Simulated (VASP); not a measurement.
# TiNi (P-6m2) in VASP: notebook

TiNi is run at these levels: PBE; tasks: single point, relaxation of cell and atoms.

Program: VASP 6.6.1. These are calculated values, not measurements. Logs are shortened: lines on timing, memory, paths and dates and some standing lists are left out, and cuts for length are marked.

### Step 1. The cell of the first run

It takes space group P-6m2 (No. 187, hexagonal). The conventional cell has a = 3.279 Å, b = 3.279 Å, c = 3.217 Å, α = 90.00°, β = 90.00°, γ = 120.00°. Within 3.3 Å of Ti (site symmetry -6m2) lie 6 Ni at 2.48 Å and 8 Ti at 3.22 to 3.28 Å. Ni (site symmetry -6m2) has 6 Ti at 2.48 Å and 8 Ni at 3.22 to 3.28 Å within 3.3 Å.

### Step 2. Single point, PBE

Contents of INCAR:

```
SYSTEM = TiNi
PREC = Accurate
ENCUT = 520
EDIFF = 1E-7
ISMEAR = 0
SIGMA = 0.1
LREAL = .FALSE.
LASPH = .TRUE.
NELM = 100
ALGO = Normal
ISIF = 2
LWAVE = .FALSE.
LCHARG = .TRUE.
GGA = PE
LELF = .TRUE.
LVHAR = .TRUE.
NBANDS = 18
```

Contents of KPOINTS:

```
Automatic mesh
0
G
  6 6 6
  0 0 0
```

Contents of POSCAR:

```
TiNi
1.0
    3.2792845136      0.0000000000      0.0000000000
   -1.6396422568      2.8399436950      0.0000000000
    0.0000000000      0.0000000000      3.2173442682
Ti Ni
1 1
Direct
    0.0000000000      0.0000000000      0.0000000000
    0.6666666667      0.3333333333      0.5000000000
```

Potentials or basis: VASP PAW PBE potentials, release 64 (Ti_sv, Ni).

Started as:

```bash
$ cat potpaw_PBE.64/Ti_sv/POTCAR potpaw_PBE.64/Ni/POTCAR > POTCAR
$ mpirun -np 1 vasp_std > vasp.out
```

OUTCAR:

```text
SYSTEM = TiNi
   PREC = Accurate
   ENCUT = 520
   EDIFF = 1E-7
   ISMEAR = 0
   LREAL = .FALSE.
   LASPH = .TRUE.
   NELM = 100
   ISIF = 2
   GGA = PE

 ion  position               nearest neighbor table
   1  0.000  0.000  0.000-   2 2.48   2 2.48   2 2.48   2 2.48   2 2.48   2 2.48
   2  0.667  0.333  0.500-   1 2.48   1 2.48   1 2.48   1 2.48   1 2.48   1 2.48

  LATTYP: Found a hexagonal cell.
 ALAT       =     3.2792845136
 C/A-ratio  =     0.9811116586

  Lattice vectors:

 A1 = (   3.2792845136,   0.0000000000,   0.0000000000)
 A2 = (  -1.6396422568,   2.8399436950,   0.0000000000)
 A3 = (   0.0000000000,   0.0000000000,   3.2173442682)

Analysis of symmetry for initial positions (statically):
=====================================================================
 Subroutine PRICEL returns:
 Original cell was already a primitive cell.

 Routine SETGRP: Setting up the symmetry group for a
 hexagonal supercell.

 Subroutine GETGRP returns: Found 12 space group operations
 (whereof 12 operations were pure point group operations)
 out of a pool of 24 trial point group operations.

The static configuration has the point symmetry D_3h.

Analysis of symmetry for dynamics (positions and initial velocities):
=====================================================================
 Subroutine PRICEL returns:
 Original cell was already a primitive cell.

 Routine SETGRP: Setting up the symmetry group for a
 hexagonal supercell.

 Subroutine GETGRP returns: Found 12 space group operations
 (whereof 12 operations were pure point group operations)
 out of a pool of 24 trial point group operations.

The dynamic configuration has the point symmetry D_3h.

 Subroutine INISYM returns: Found 12 space group operations
 (whereof 12 operations are pure point group operations),
 and found     1 'primitive' translations

----------------------------------------------------------------------------------------

                                     Primitive cell

  volume of cell :      29.9631

  direct lattice vectors                    reciprocal lattice vectors
     3.279284514  0.000000000  0.000000000     0.304944568  0.176059829  0.000000000
    -1.639642257  2.839943695  0.000000000     0.000000000  0.352119657  0.000000000
     0.000000000  0.000000000  3.217344268     0.000000000  0.000000000  0.310815355

  length of vectors
     3.279284514  3.279284514  3.217344268     0.352119657  0.352119657  0.310815355

[... 73 lines left out ...]
   ICHARG =      2    charge: 1-file 2-atom 10-const
   ISPIN  =      1    spin polarized calculation?
   LNONCOLLINEAR =      F non collinear calculations
   LSORBIT =      F    spin-orbit coupling
   LASPH  =      T    aspherical Exc in radial PAW
   ENCUT  =  520.0 eV  38.22 Ry    6.18 a.u.   6.10  6.10  5.98*2*pi/ulx,y,z
   NELM   =    100;   NELMIN=  2; NELMDL= -5     # of ELM steps
   EDIFF  = 0.1E-06   stopping-criterion for ELM
   LREAL  =      F    real-space projection
   EDIFFG = 0.1E-05   stopping-criterion for IOM
   NSW    =      0    number of steps for IOM
   IBRION =     -1    ionic relax: 0-MD 1-quasi-New 2-CG
   NFREE  =      0    steps in history (QN), initial steepest desc. (CG)
   ISIF   =      2    stress and relaxation
   ISYM   =      2    0-nonsym 1-usesym 2-fastsym
   POTIM  = 0.5000    time-step for ionic-motion
   TEBEG  =    0.0;   TEEND  =   0.0 temperature during run
   PSTRESS=    0.0 pullay stress
   NELECT =      22.0000    total number of electrons
   NUPDOWN=      -1.0000    fix difference up-down
   EMIN   =  10.00;   EMAX   =-10.00  energy-range for DOS
   EFERMI =   0.00;   METHOD = LEGACY
   ISMEAR =     0;   SIGMA  =   0.10  broadening in eV -4-tet -1-fermi 0-gaus
   EFERMI_NEDOS =   21; number of points for ismear=-14 and -15
   IALGO  =     38    algorithm
   IMIX   =      4    mixing-type and parameters
     AMIX     =   0.40;   BMIX     =  1.00
     AMIX_MAG =   1.60;   BMIX_MAG =  1.00
  volume/ion in A,a.u.               =      14.98       101.10
  Fermi-wavevector in a.u.,A,eV,Ry     =   1.476909  2.790952 29.677828  2.181259
  Thomas-Fermi vector in A             =   2.591378
   LORBIT       =      0    0 simple, 1 ext, 2 COOP (PROOUT), +10 PAW based schemes
   GGA     = PE    functional components
   LHFCALC =     F    Hartree Fock is set to
   AEXX    =    0.0000 exact exchange contribution
   IVDW    =     0    specifies the selected vdW correction
   LEPSILON=     F    determine dielectric tensor
   LRPA    =     F    only Hartree local field effects (RPA)
 non-spin polarized calculation
 Gauss-broadening in eV      SIGMA  =   0.10
  energy-cutoff  :      520.00
  volume of cell :       29.96
 maximum number of plane-waves:       831
   NGX = 13   NGY = 13   NGZ = 11

 number of electron      21.9999994 magnetization

 Free energy of the ion-electron system (eV)
  ---------------------------------------------------
  ext. energy  EPLUGINS =         0.00000000
  ---------------------------------------------------
  free energy    TOTEN  =       -13.44976829 eV

  energy without entropy =      -13.43986365  energy(sigma->0) =      -13.44481597

 E-fermi :   8.2095     XC(G=0): -11.7965

 val. band max:        8.1994515617   @ k =   0.3333   0.3333   0.3333
 cond. band min:       8.2253952934   @ k =   0.3333   0.3333   0.0000
 fundamental gap:      0.0259437317
 Fermi energy:         8.2095246500

 k-point     1 :       0.0000    0.0000    0.0000
  band No.  band energies     occupation
      1     -48.9921      2.00000
      2     -25.2028      2.00000
      3     -25.1369      2.00000
      4     -25.1369      2.00000
      5       1.0021      2.00000
      6       4.4411      2.00000
[... 481 lines left out ...]
      5       4.6497      2.00000
      6       4.9626      2.00000
[... 10 lines left out ...]
     17      16.6685      0.00000
     18      17.7507      0.00000

 [... further k-points ...]
[... 5 lines left out ...]
  --------------------------------------------------------------------------------------
  -------------------------------------------------------------------------------------
  Total       -0.0248932     -0.0248932      0.0356543      0.0000000     -0.0000000      0.0000000
  in kB       -1.3310850     -1.3310850      1.9064963      0.0000000     -0.0000000      0.0000000
  external PRESSURE =      -0.2518912 kB  Pullay stress =       0.0000000 kB

 VOLUME and BASIS-vectors are now :
 -----------------------------------------------------------------------------
  energy-cutoff  :      520.00
  volume of cell :       29.96
      direct lattice vectors                 reciprocal lattice vectors
     3.279284514  0.000000000  0.000000000     0.304944568  0.176059829  0.000000000
    -1.639642257  2.839943695  0.000000000     0.000000000  0.352119657  0.000000000
     0.000000000  0.000000000  3.217344268     0.000000000  0.000000000  0.310815355

 POSITION                                       TOTAL-FORCE (eV/Angst)
 -----------------------------------------------------------------------------------
      0.00000      0.00000      0.00000         0.000000      0.000000      0.000000
      1.63964      0.94665      1.60867         0.000000      0.000000      0.000000
 -----------------------------------------------------------------------------------
    total drift:                                0.000001     -0.000000      0.000000

  FREE ENERGIE OF THE ION-ELECTRON SYSTEM (eV)
  ---------------------------------------------------
  free  energy   TOTEN  =       -13.4497682881 eV

  energy  without entropy=      -13.4398636473  energy(sigma->0) =      -13.44481597
```

It took 7.8 s on 1 thread of Intel Xeon Platinum 8488C (Sapphire Rapids), shared host; peak memory 0.14 GiB.

What came out:

```
Free energy            : -13.4498 eV
Pressure               : 0.0 GPa
Band gap on the k mesh : zero (band 11 reaches 8.73 eV, above the bottom of band 12 at 7.43 eV)
```

Levels at points of the mesh, in eV from the Fermi level:
```csv
k point,band 9,band 10,band 11,band 12,band 13,band 14
"(0.00, 0.00, 0.00)",-2.16,-2.16,0.29,0.29,0.61,2.15
"(0.50, 0.00, 0.00)",-2.40,-1.67,-0.74,0.83,0.87,2.23
"(0.00, 0.00, 0.50)",-2.75,-2.75,-1.11,1.70,1.70,1.87
"(0.50, 0.00, 0.50)",-1.74,-1.47,-1.03,0.41,1.20,2.01
```

Caveat: the k points lie up to 0.37 Å⁻¹ apart. Spin polarisation is off, so any magnetic state and its effect on volume and gap are missing.

### Step 3. Relaxation of cell and atoms, PBE

This run uses another cell than the first one, of 12.91 Å³/atom, 0.862 times its volume.

Contents of INCAR:

```
SYSTEM = TiNi
  PREC = Accurate
  ENCUT = 600
  EDIFF = 1E-6
  ISMEAR = 0
  SIGMA = 0.1
  LREAL = .FALSE.
  LASPH = .TRUE.
  NELM = 100
  ALGO = Normal
  ISIF = 3
  LWAVE = .FALSE.
  LCHARG = .FALSE.
  GGA = PE
  IBRION = 2
  NSW = 90
  EDIFFG = -0.04
```

Contents of KPOINTS:

```
regular mesh
0
G
  6 6 6
  0 0 0
```

Contents of POSCAR:

```
TiNi
1.0
    3.1269759115      0.0000000000      0.0000000000
   -1.5634879558      2.7080405764      0.0000000000
    0.0000000000      0.0000000000      3.0498915615
Ti Ni
1 1
Direct
    0.0000000000      0.0000000000      0.0000000000
    0.6666666667      0.3333333333      0.5000000000
```

Potentials or basis: VASP PAW PBE potentials, release 64 (Ti_sv, Ni).

Started as:

```bash
$ cat potpaw_PBE.64/Ti_sv/POTCAR potpaw_PBE.64/Ni/POTCAR > POTCAR
$ mpirun -np 1 vasp_std > vasp.out
```

OUTCAR:

```text
SYSTEM = TiNi
   PREC = Accurate
   ENCUT = 600
   EDIFF = 1E-6
   ISMEAR = 0
   LREAL = .FALSE.
   LASPH = .TRUE.
   NELM = 100
   ISIF = 3
   GGA = PE
   IBRION = 2
   NSW = 90
   EDIFFG = -0.04

 ion  position               nearest neighbor table
   1  0.000  0.000  0.000-   2 2.36   2 2.36   2 2.36   2 2.36   2 2.36   2 2.36
   2  0.667  0.333  0.500-   1 2.36   1 2.36   1 2.36   1 2.36   1 2.36   1 2.36

  LATTYP: Found a hexagonal cell.
 ALAT       =     3.1269759115
 C/A-ratio  =     0.9753485949

  Lattice vectors:

 A1 = (   3.1269759115,   0.0000000000,   0.0000000000)
 A2 = (  -1.5634879558,   2.7080405764,   0.0000000000)
 A3 = (   0.0000000000,   0.0000000000,   3.0498915615)

Analysis of symmetry for initial positions (statically):
=====================================================================
 Subroutine PRICEL returns:
 Original cell was already a primitive cell.

[... 192 lines left out ...]
     11      10.3454      0.00003
     12      10.3454      0.00003
     13      10.7381      0.00000
     14      12.6507      0.00000
[... 522 lines left out ...]
--------------------------------------- Ionic step        4  -------------------------------------------

 number of electron      21.9999992 magnetization

 Free energy of the ion-electron system (eV)
  ---------------------------------------------------
  ext. energy  EPLUGINS =         0.00000000
  ---------------------------------------------------
  free energy    TOTEN  =       -13.44778204 eV

  energy without entropy =      -13.43762071  energy(sigma->0) =      -13.44270138

 E-fermi :   8.2394     XC(G=0): -11.8115

 val. band max:        8.2161429237   @ k =   0.3333   0.3333   0.3333
 cond. band min:       8.2636564027   @ k =   0.3333   0.3333   0.0000
 fundamental gap:      0.0475134790
 Fermi energy:         8.2394163458

 k-point     1 :       0.0000    0.0000    0.0000
  band No.  band energies     occupation
      1     -48.9544      2.00000
      2     -25.1680      2.00000
      3     -25.0972      2.00000
      4     -25.0972      2.00000
      5       1.0216      2.00000
      6       4.4635      2.00000
      7       6.0166      2.00000
      8       6.0166      2.00000
      9       6.0813      2.00000
     10       6.0813      2.00000
     11       8.5449      0.00002
     12       8.5449      0.00002
     13       8.8602      0.00000
     14      10.3973      0.00000
[... 444 lines left out ...]
  FREE ENERGIE OF THE ION-ELECTRON SYSTEM (eV)
  ---------------------------------------------------
  free  energy   TOTEN  =       -13.4477820427 eV

  energy  without entropy=      -13.4376207086  energy(sigma->0) =      -13.44270138

 reached required accuracy - stopping structural energy minimisation
```

Run time: 37 s. Hardware: 1 thread of Intel Xeon Platinum 8488C (Sapphire Rapids), shared host; peak memory 0.16 GiB.

Results:

```yaml
Free_energy: -13.4478 eV
Relaxed_volume: 14.94 Å³/atom
Relaxed_cell: a = 3.270 Å, b = 3.270 Å, c = 3.227 Å, α = 90.00°, β = 90.00°, γ = 120.00°
Space_group_after_relaxing_to_0.05_Å: P-6m2 (No. 187)
Energy_gained_by_relaxing: 153.6 meV/atom
Ionic_steps: 4
Pressure_after_relaxing: 0.1 GPa
Band_gap_on_the_k_mesh: zero (band 11 reaches 8.77 eV, above the bottom of band 12 at 7.46 eV)
```

The path:
| step | energy change (eV) | largest force (eV/Å) | pressure (GPa) | volume (Å³) |
| --- | --- | --- | --- | --- |
| 1 | 0.0000 | 0.0000 | 26.92 | 25.83 |
| 2 | -0.0483 | 0.0000 | -14.99 | 34.81 |
| 3 | -0.3070 | 0.0000 | -0.90 | 30.04 |
| 4 | -0.3071 | 0.0000 | 0.14 | 29.88 |

Final structure:
```
Ti Ni
1.0
     3.26975    0.00000    0.00000
    -1.63488    2.83169    0.00000
     0.00000    0.00000    3.22738
Ti Ni
1 1
Cartesian
  0.0000 0.0000 0.0000
  1.6349 0.9439 1.6137
```

Caveat: the k points lie up to 0.37 Å⁻¹ apart in the final cell; the volume moved by over 15 % at a fixed basis, so the end points are rough. Spin polarisation is off, so any magnetic state and its effect on volume and gap are missing.
